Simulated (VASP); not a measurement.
# Sc7W (P-6m2) in VASP: single point with r2SCAN

Aim: the single point of Sc7W with r2SCAN.

Program: VASP 6.6.1. These are calculated values, not measurements. Logs are shortened: lines on timing, memory, paths and dates and some standing lists are left out, and cuts for length are marked.

### 1 The cell of the first run

Symmetry: P-6m2, No. 187, hexagonal system. Conventional cell: a = 6.448 Å, b = 6.448 Å, c = 4.990 Å, α = 90.00°, β = 90.00°, γ = 120.00°. Sc (site symmetry mm2) has 10 Sc at 3.12 to 3.26 Å and 2 W at 3.22 Å within 4.1 Å. Within 4.0 Å of Sc (site symmetry mm2) lie 2 W at 3.06 Å and 10 Sc at 3.08 to 3.37 Å. Within 4.1 Å of Sc (site symmetry -6m2) lie 12 Sc at 3.12 to 3.23 Å. Within 4.0 Å of W (site symmetry -6m2) lie 12 Sc at 3.06 to 3.22 Å.

### 2 Single point, r2SCAN

POSCAR

```
Sc7W
1.0
    6.4481265119      0.0000000000      0.0000000000
   -3.2240632559      5.5842413661      0.0000000000
    0.0000000000      0.0000000000      4.9904947107
Sc W
7 1
Direct
    0.0034357133      0.5017178566      0.5000000000
    0.4982821434      0.5017178566      0.5000000000
    0.4982821434      0.9965642867      0.5000000000
    0.1592805551      0.3185611102      0.0000000000
    0.1592805551      0.8407194449      0.0000000000
    0.6814388898      0.8407194449      0.0000000000
    0.6666666667      0.3333333333      0.0000000000
    0.0000000000      0.0000000000      0.5000000000
```

INCAR.step1

```
PREC = Accurate
ENCUT = 550
ISMEAR = 0
SIGMA = 0.1
LREAL = F
LASPH = T
NELM = 120
NBANDS = 56
GGA = PE
ALGO = Normal
EDIFF = 1E-5
LWAVE = T
LCHARG = F
GGA_COMPAT = F
```

INCAR.step2

```
PREC = Accurate
ENCUT = 550
EDIFF = 1E-6
ISMEAR = 0
SIGMA = 0.1
LREAL = F
LASPH = T
NELM = 120
ALGO = Normal
ISIF = 2
LWAVE = F
LCHARG = F
METAGGA = R2SCAN
LMIXTAU = T
NBANDS = 56
ISTART = 1
GGA_COMPAT = F
```

KPOINTS

```
Automatic mesh
0
Gamma
  6 6 6
```

Potentials or basis: VASP PAW PBE potentials, release 64 (Sc_sv, W_sv).

Launch:

```sh
$ cat potpaw_PBE.64/Sc_sv/POTCAR potpaw_PBE.64/W_sv/POTCAR > POTCAR
$ cp INCAR.step1 INCAR
$ mpirun -np 1 vasp_std > vasp.out
$ cp INCAR.step2 INCAR
$ mpirun -np 1 vasp_std > vasp.out
```

OUTCAR:

```text
PREC = Accurate
   ENCUT = 550
   EDIFF = 1E-6
   ISMEAR = 0
   LREAL = F
   LASPH = T
   NELM = 120
   ISIF = 2
   METAGGA = R2SCAN
   ISTART = 1

 ion  position               nearest neighbor table
   1  0.003  0.502  0.500-   7 3.12   7 3.12   4 3.13   4 3.13   5 3.13   5 3.13   2 3.19   3 3.19
                             8 3.22   8 3.22   2 3.26   3 3.26
   2  0.498  0.502  0.500-   7 3.12   7 3.12   6 3.13   6 3.13   4 3.13   4 3.13   3 3.19   1 3.19
                             8 3.22   8 3.22   3 3.26   1 3.26
   3  0.498  0.997  0.500-   7 3.12   7 3.12   6 3.13   6 3.13   5 3.13   5 3.13   2 3.19   1 3.19
                             8 3.22   8 3.22   2 3.26   1 3.26
   4  0.159  0.319  0.000-   8 3.06   8 3.06   5 3.08   6 3.08   1 3.13   1 3.13   2 3.13   2 3.13
                             7 3.23   7 3.23   5 3.37   6 3.37
   5  0.159  0.841  0.000-   8 3.06   8 3.06   4 3.08   6 3.08   1 3.13   1 3.13   3 3.13   3 3.13
                             7 3.23   7 3.23   4 3.37   6 3.37
   6  0.681  0.841  0.000-   8 3.06   8 3.06   5 3.08   4 3.08   3 3.13   3 3.13   2 3.13   2 3.13
                             7 3.23   7 3.23   5 3.37   4 3.37
   7  0.667  0.333  0.000-   2 3.12   2 3.12   3 3.12   3 3.12   1 3.12   1 3.12   6 3.23   4 3.23
                             5 3.23   5 3.23   6 3.23   4 3.23
   8  0.000  0.000  0.500-   5 3.06   5 3.06   4 3.06   4 3.06   6 3.06   6 3.06   1 3.22   3 3.22
                             2 3.22   2 3.22   1 3.22   3 3.22

  LATTYP: Found a hexagonal cell.
 ALAT       =     6.4481265119
 C/A-ratio  =     0.7739449128

  Lattice vectors:

 A1 = (   6.4481265119,   0.0000000000,   0.0000000000)
 A2 = (  -3.2240632559,   5.5842413661,   0.0000000000)
 A3 = (   0.0000000000,   0.0000000000,   4.9904947107)

Analysis of symmetry for initial positions (statically):
=====================================================================
 Subroutine PRICEL returns:
 Original cell was already a primitive cell.

 Routine SETGRP: Setting up the symmetry group for a
 hexagonal supercell.

 Subroutine GETGRP returns: Found 12 space group operations
 (whereof 12 operations were pure point group operations)
 out of a pool of 24 trial point group operations.

The static configuration has the point symmetry D_3h.

Analysis of symmetry for dynamics (positions and initial velocities):
=====================================================================
 Subroutine PRICEL returns:
 Original cell was already a primitive cell.

 Routine SETGRP: Setting up the symmetry group for a
 hexagonal supercell.

 Subroutine GETGRP returns: Found 12 space group operations
 (whereof 12 operations were pure point group operations)
 out of a pool of 24 trial point group operations.

The dynamic configuration has the point symmetry D_3h.

 Subroutine INISYM returns: Found 12 space group operations
 (whereof 12 operations are pure point group operations),
 and found     1 'primitive' translations

----------------------------------------------------------------------------------------

                                     Primitive cell

  volume of cell :     179.6972

  direct lattice vectors                    reciprocal lattice vectors
     6.448126512  0.000000000  0.000000000     0.155083806  0.089537677  0.000000000
    -3.224063256  5.584241366  0.000000000     0.000000000  0.179075354  0.000000000
     0.000000000  0.000000000  4.990494711     0.000000000  0.000000000  0.200380936

  length of vectors
     6.448126512  6.448126512  4.990494711     0.179075354  0.179075354  0.200380936

  position of ions in fractional coordinates (direct lattice)
     0.003435713  0.501717857  0.500000000
     0.498282143  0.501717857  0.500000000
     0.498282143  0.996564287  0.500000000
     0.159280555  0.318561110  0.000000000
     0.159280555  0.840719445  0.000000000
     0.681438890  0.840719445  0.000000000
     0.666666667  0.333333333  0.000000000
     0.000000000  0.000000000  0.500000000

  ion indices of the primitive-cell ions
   primitive index   ion index
                 1           1
                 2           2
                 3           3
                 4           4
                 5           5
                 6           6
                 7           7
                 8           8

----------------------------------------------------------------------------------------

 KPOINTS: Automatic mesh

Automatic generation of k-mesh.
 Grid dimensions read from file:
 generate k-points for:    6    6    6

 Generating k-lattice:

  Cartesian coordinates                     Fractional coordinates (reciprocal lattice)
     0.025847301  0.014922946  0.000000000     0.166666667  0.000000000  0.000000000
     0.000000000  0.029845892  0.000000000     0.000000000  0.166666667  0.000000000
     0.000000000  0.000000000  0.033396823     0.000000000  0.000000000  0.166666667

  Length of vectors
     0.029845892  0.029845892  0.033396823

  Shift w.r.t. Gamma in fractional coordinates (k-lattice)
     0.000000000  0.000000000  0.000000000

 Subroutine IBZKPT returns following result:
 ===========================================

 Found     28 irreducible k-points:

 Following reciprocal coordinates:
            Coordinates               Weight
  0.000000  0.000000  0.000000      1.000000
  0.166667  0.000000  0.000000      6.000000
  0.333333  0.000000  0.000000      6.000000
  0.500000 -0.000000  0.000000      3.000000
  0.166667  0.166667  0.000000      6.000000
  0.333333  0.166667  0.000000     12.000000
[... 16 lines left out ...]
  0.166667  0.000000  0.500000      6.000000
  0.333333  0.000000  0.500000      6.000000
 [... further k-points ...]
   k-points           NKPTS =     28   k-points in BZ     NKDIM =     28   number of bands    NBANDS=     56
   number of dos      NEDOS =    301   number of ions     NIONS =      8
   total plane-waves  NPLWV = 100000
   dimension x,y,z NGX =    50 NGY =   50 NGZ =   40
   dimension x,y,z NGXF=   100 NGYF=  100 NGZF=   80
   ions per type =               7   1
   NGX,Y,Z   is equivalent  to a cutoff of  12.89, 12.89, 13.33 a.u.
   NGXF,Y,Z  is equivalent  to a cutoff of  25.78, 25.78, 26.65 a.u.
 SYSTEM =  unknown system
   PREC   = accura    normal or accurate (medium, high low for compatibility)
   ISTART =      1    job   : 0-new  1-cont  2-samecut
   ICHARG =      0    charge: 1-file 2-atom 10-const
   ISPIN  =      1    spin polarized calculation?
   LNONCOLLINEAR =      F non collinear calculations
   LSORBIT =      F    spin-orbit coupling
   LASPH  =      T    aspherical Exc in radial PAW
   ENCUT  =  550.0 eV  40.42 Ry    6.36 a.u.  12.33 12.33  9.54*2*pi/ulx,y,z
   NELM   =    120;   NELMIN=  2; NELMDL=  0     # of ELM steps
   EDIFF  = 0.1E-05   stopping-criterion for ELM
   LREAL  =      F    real-space projection
   EDIFFG = 0.1E-04   stopping-criterion for IOM
   NSW    =      0    number of steps for IOM
   IBRION =     -1    ionic relax: 0-MD 1-quasi-New 2-CG
   NFREE  =      0    steps in history (QN), initial steepest desc. (CG)
   ISIF   =      2    stress and relaxation
   ISYM   =      2    0-nonsym 1-usesym 2-fastsym
   POTIM  = 0.5000    time-step for ionic-motion
   TEBEG  =    0.0;   TEEND  =   0.0 temperature during run
   PSTRESS=    0.0 pullay stress
   NELECT =      91.0000    total number of electrons
   NUPDOWN=      -1.0000    fix difference up-down
   EMIN   =  10.00;   EMAX   =-10.00  energy-range for DOS
   EFERMI =   0.00;   METHOD = LEGACY
   ISMEAR =     0;   SIGMA  =   0.10  broadening in eV -4-tet -1-fermi 0-gaus
   EFERMI_NEDOS =   21; number of points for ismear=-14 and -15
   IALGO  =     38    algorithm
   IMIX   =      4    mixing-type and parameters
     AMIX     =   0.40;   BMIX     =  1.00
     AMIX_MAG =   1.60;   BMIX_MAG =  1.00
  volume/ion in A,a.u.               =      22.46       151.58
  Fermi-wavevector in a.u.,A,eV,Ry     =   1.304893  2.465890 23.167257  1.702745
  Thomas-Fermi vector in A             =   2.435798
   LORBIT       =      0    0 simple, 1 ext, 2 COOP (PROOUT), +10 PAW based schemes
   METAGGA = R2SCAN    functional components
   LHFCALC =     F    Hartree Fock is set to
   AEXX    =    0.0000 exact exchange contribution
   IVDW    =     0    specifies the selected vdW correction
   LEPSILON=     F    determine dielectric tensor
   LRPA    =     F    only Hartree local field effects (RPA)
 non-spin polarized calculation
 Gauss-broadening in eV      SIGMA  =   0.10
  energy-cutoff  :      550.00
  volume of cell :      179.70
 maximum number of plane-waves:      5323
 NGX is ok and might be reduce to    50

 number of electron      91.0000013 magnetization

 Free energy of the ion-electron system (eV)
  ---------------------------------------------------
  ext. energy  EPLUGINS =         0.00000000
  ---------------------------------------------------
  free energy    TOTEN  =      -129.76095333 eV

  energy without entropy =     -129.70415281  energy(sigma->0) =     -129.73255307

 E-fermi :   4.5080     XC(G=0): -11.2208

 val. band max:        4.4822938649   @ k =   0.5000  -0.0000   0.3333
 cond. band min:       4.5097627659   @ k =   0.3333   0.1667   0.0000
 fundamental gap:      0.0274689010
 Fermi energy:         4.5079541383

 k-point     1 :       0.0000    0.0000    0.0000
  band No.  band energies     occupation
      1     -70.8372      2.00000
      2     -46.8234      2.00000
      3     -46.7504      2.00000
      4     -46.7362      2.00000
      5     -46.7362      2.00000
      6     -46.6861      2.00000
[... 48 lines left out ...]
     55       6.2514      0.00000
     56       6.4381      0.00000

 k-point     2 :       0.1667    0.0000    0.0000
  band No.  band energies     occupation
      1     -70.8372      2.00000
      2     -46.8206      2.00000
      3     -46.7534      2.00000
      4     -46.7363      2.00000
      5     -46.7357      2.00000
      6     -46.6859      2.00000
[... 48 lines left out ...]
     55       6.2659      0.00000
     56       6.4434      0.00000

 k-point     3 :       0.3333    0.0000    0.0000
  band No.  band energies     occupation
      1     -70.8372      2.00000
      2     -46.8142      2.00000
      3     -46.7602      2.00000
      4     -46.7364      2.00000
      5     -46.7349      2.00000
      6     -46.6852      2.00000
[... 1172 lines left out ...]
 k-point    23 :       0.1667    0.0000    0.5000
  band No.  band energies     occupation
      1     -70.8372      2.00000
      2     -46.7938      2.00000
      3     -46.7673      2.00000
      4     -46.7348      2.00000
      5     -46.7327      2.00000
      6     -46.6953      2.00000
[... 48 lines left out ...]
     55       6.0731      0.00000
     56       6.1995      0.00000

 k-point    24 :       0.3333    0.0000    0.5000
  band No.  band energies     occupation
      1     -70.8372      2.00000
      2     -46.7920      2.00000
      3     -46.7619      2.00000
      4     -46.7403      2.00000
      5     -46.7327      2.00000
      6     -46.6931      2.00000
[... 48 lines left out ...]
     55       5.9104      0.00000
     56       6.1897      0.00000

 [... further k-points ...]

------------------------ aborting loop because EDIFF is reached ----------------------------------------

  FORCE on cell =-STRESS in cart. coord.  units (eV):
  Direction    XX          YY          ZZ          XY          YZ          ZX
  --------------------------------------------------------------------------------------
  -------------------------------------------------------------------------------------
  Total        0.5651512      0.5651512      0.3765838      0.0000000     -0.0000000      0.0000000
  in kB        5.0388790      5.0388790      3.3576148      0.0000000     -0.0000000      0.0000000
  external PRESSURE =       4.4784576 kB  Pullay stress =       0.0000000 kB

 VOLUME and BASIS-vectors are now :
 -----------------------------------------------------------------------------
  energy-cutoff  :      550.00
  volume of cell :      179.70
      direct lattice vectors                 reciprocal lattice vectors
     6.448126512  0.000000000  0.000000000     0.155083806  0.089537677  0.000000000
    -3.224063256  5.584241366  0.000000000     0.000000000  0.179075354  0.000000000
     0.000000000  0.000000000  4.990494711     0.000000000  0.000000000  0.200380936

 POSITION                                       TOTAL-FORCE (eV/Angst)
 -----------------------------------------------------------------------------------
     -1.59542      2.80171      2.49525         0.024965      0.014414     -0.000000
      1.59542      2.80171      2.49525        -0.024965      0.014414     -0.000000
      0.00000      5.56506      2.49525        -0.000000     -0.028828      0.000000
      0.00000      1.77892      0.00000        -0.000000     -0.018626      0.000000
     -1.68347      4.69478      0.00000        -0.016131      0.009313      0.000000
      1.68347      4.69478      0.00000         0.016131      0.009313      0.000000
      3.22406      1.86141      0.00000         0.000000     -0.000000     -0.000000
      0.00000      0.00000      2.49525         0.000000     -0.000000     -0.000000
 -----------------------------------------------------------------------------------
    total drift:                               -0.000001      0.000001     -0.000000

  FREE ENERGIE OF THE ION-ELECTRON SYSTEM (eV)
  ---------------------------------------------------
  free  energy   TOTEN  =      -129.7609533287 eV

  energy  without entropy=     -129.7041528123  energy(sigma->0) =     -129.73255307
```

It took 44 min on 1 thread of AMD EPYC 7R13, shared host; peak memory 0.5 GiB.

Results:

* Free energy: -129.7610 eV
* Pressure: 0.4 GPa
* Largest force: 0.029 eV/Å
* Band gap on the k mesh: zero (an odd number of electrons rules out a gap without spin polarisation)

Forces on the atoms (eV/Å):
```
Sc   0.025  0.014  0.000
Sc  -0.025  0.014  0.000
Sc   0.000 -0.029  0.000
Sc   0.000 -0.019  0.000
Sc  -0.016  0.009  0.000
Sc   0.016  0.009  0.000
Sc   0.000  0.000  0.000
W    0.000  0.000  0.000
```

Stress tensor (GPa, compression positive):
```
0.50 0.00 0.00
0.00 0.50 0.00
0.00 0.00 0.34
```

Caveat: the PAW data sets were made with another functional, which shifts forces and pressure a little; spin-orbit coupling is left out, which moves the levels of the heavy elements.

The gap in the log of VASP goes by the Fermi energy; the results here count the filled bands.